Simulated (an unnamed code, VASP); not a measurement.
**Two plane-wave programs on KLa**

INCAR

```
SYSTEM = KLa
PREC = Accurate
ENCUT = 520
EDIFF = 1E-8
ISMEAR = -1
SIGMA = 0.05
LREAL = .FALSE.
LASPH = .TRUE.
NELM = 80
ALGO = Normal
ISIF = 2
LWAVE = .FALSE.
LCHARG = .FALSE.
GGA = PE
LEFG = .TRUE.
NBANDS = 17
```

KPOINTS

```
regular mesh
0
G
  11 11 11
  0 0 0
```

File POSCAR:

```
KLa
1.0
    1.8744391654     -1.0822079568      7.3540741772
    0.0000000000      2.1644159135      7.3540741772
   -1.8744391654     -1.0822079568      7.3540741772
K La
1 1
Direct
    0.0000000000      0.0000000000      0.0000000000
    0.5000000000      0.5000000000      0.5000000000
```

Input for the unnamed code:

```yaml
crystal:
  lattice:
    - [1.8744391654, -1.0822079568, 7.3540741772]
    - [0.0, 2.1644159135, 7.3540741772]
    - [-1.8744391654, -1.0822079568, 7.3540741772]
  atoms:
    - { symbol: K, position: [0.0, 0.0, 0.0] }
    - { symbol: La, position: [0.5, 0.5, 0.5] }
kpoints:
  mp_grid: { grid: [11, 11, 11] }
scf:
  occupations: { method: fermi_dirac, width: 0.05 }
hamiltonian:
  xc: pbe
  pseudopotentials: { kind: paw }
output:
  forces: true
  stress: true
  eigenvalues: true
  efg: { contact_densities: true }
```

Change from the starting cell: volume scaled by 0.97, PAW files.

Alike in both runs: task electric field gradients; functional PBE; k mesh 11 × 11 × 11; occupations fermi-dirac, width 0.05 eV; no spin polarisation.

```csv
,VASP,unnamed code
version,VASP 6.6.1,unnamed code
potentials or method,"VASP PAW PBE potentials, release 64 (K_sv, La)","PAW with the unnamed code's default frozen-core files, scalar-relativistic"
plane-wave cutoff (eV),520,420
valence electrons in the cell,20,20
```

```csv
,VASP,unnamed code,unnamed code less VASP
pressure (GPa),0.4,0.4,0.00
size of Vzz on the site where it differs most (V/Å²),60.9,55.6,-5.29
```

Neither program's run includes spin-orbit coupling.

Run times:

|  | unnamed code | VASP |
| --- | --- | --- |
| wall time | 11 s | not given |
| run on | 1 thread | 1 core |
| processor | AMD EPYC 7R43 (Zen 3) | AMD EPYC 9R45 (Zen 5) |
| launch command | `dft run input.yaml --threads 1 --pin off --max-ram 2048MiB --backend cpu --events-out ev --progress --plain --runs-dir out` | `mpirun -np 1 vasp_std > vasp.out` |

Each time is that of a single run on a host shared with other jobs, which can slow it. A run may also have computed things that aren't shown. The unnamed code was a development build. These times show the scale of the cost.
